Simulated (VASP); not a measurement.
A run of VASP 6.6.1 is set up as follows.

Contents of INCAR:

```
SYSTEM = Ga3HN3
PREC = Accurate ; ENCUT = 520
EDIFF = 1E-6 ; ISMEAR = 0
SIGMA = 0.05 ; LREAL = .FALSE.
LASPH = .TRUE. ; NELM = 200
ALGO = Normal ; ISIF = 2
LWAVE = .FALSE. ; LCHARG = .FALSE.
ISPIN = 2 ; MAGMOM = 0 0 0 0 0 0 1
LORBIT = 11 ; LDIPOL = .TRUE.
IDIPOL = 3 ; DIPOL = 0.5 0.5 0.339
GGA = PE ; NBANDS = 40
GGA_COMPAT = .FALSE. ; NELMDL = -8
```

The input KPOINTS:

```
Automatic mesh
0
G
  8 8 1
  0 0 0
```

POSCAR

```
Ga3HN3
1.0
    3.2165072845      0.0000000000      0.0000000000
    0.0000000000      3.2165072845      0.0000000000
    0.0000000000      0.0000000000     21.2198073008
N Ga H
3 3 1
Direct
    0.0000000000      0.5000000000      0.1885031256
    0.5000000000      0.0000000000      0.2956866679
    0.0000000000      0.5000000000      0.4029970648
    0.5000000000      0.5000000000      0.2420948967
    0.0000000000      0.0000000000      0.3470972837
    0.5000000000      0.5000000000      0.4580535140
    1.0000000000      0.7500000000      0.4367016231
```

Potentials or basis: VASP PAW PBE potentials, release 64 (N, Ga_d, H).

Run with:

```console
$ cat potpaw_PBE.64/N/POTCAR potpaw_PBE.64/Ga_d/POTCAR potpaw_PBE.64/H/POTCAR > POTCAR
$ mpirun -np 1 vasp_std > vasp.out
```

Problem. Estimate the net moment.

Solution. 0.10 μB per cell.

Problem. Estimate the largest force.

Solution. 3.316 eV/Å.

Forces on the atoms (eV/Å):
```
N    0.000 -0.053  1.609
N    0.000  0.308  1.819
N    0.000  1.270 -1.255
Ga   0.000 -0.010 -2.799
Ga   0.000 -0.129 -2.444
Ga   0.000 -1.309  3.047
H    0.000 -0.076  0.023
```

Cost: the PBE single point behind this (7 atoms in its input) took 71 min on one MPI rank of virtual AMD Turin. The host was shared with other jobs, which can slow a run.
